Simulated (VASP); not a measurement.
Crystal: CuO.

```
Cu O
1.0
     2.34185   -1.71130    0.00000
     2.34185    1.71130    0.00000
    -0.85003    0.00000    5.05787
Cu O
2 2
Direct
  0.50000 0.00000 0.50000
  0.00000 0.50000 0.00000
  0.41840 0.58160 0.75000
  0.58160 0.41840 0.25000
```

Base run:

```yaml
Program: VASP 6.6.1
Functional: RPBE
Potentials_or_basis: VASP PAW PBE potentials, release 64 (Cu_sv_GW, O)
Cutoff: 820 eV
k_mesh: 10 × 10 × 5
Occupations: fermi-dirac, width 0.05 eV
Spin: no spin polarisation
```

Its results: band gap on the k mesh zero (bands 25 and 26 overlap by 0.59 eV); pressure 10.5 GPa; largest force 0.188 eV/Å.

Question: The run is repeated on the same cell with these changes: occupations from fermi-dirac, width 0.05 eV to gaussian, width 0.05 eV; dispersion from none to D3(BJ). What comes out?

Answer: Band gap on the k mesh zero (bands 25 and 26 overlap by 0.59 eV); pressure -12.7 GPa; largest force 0.132 eV/Å.

Caveats: the PAW data sets were made with another functional, which shifts forces and pressure a little; semilocal functionals often make such compounds metallic where correlation or magnetic order opens a gap, which also shifts bond lengths; the cell stands under pressure (at least some runs); the cell stands under tension (at least some runs); the dispersion term is far too large for a dense solid, which distorts pressure and volume (at least some runs).

Wall-clock times with 4 atoms in the input: RPBE+D3(BJ) single point, 3 min on one MPI rank of AMD EPYC 9R45 (Zen 5); RPBE single point, 5.9 min on one MPI rank of Intel Xeon Platinum 8488C (Sapphire Rapids). Launch command: `mpirun -np 1 vasp_std > vasp.out`. This isn't a like-for-like benchmark. The hosts were shared with other jobs, which can slow a run.
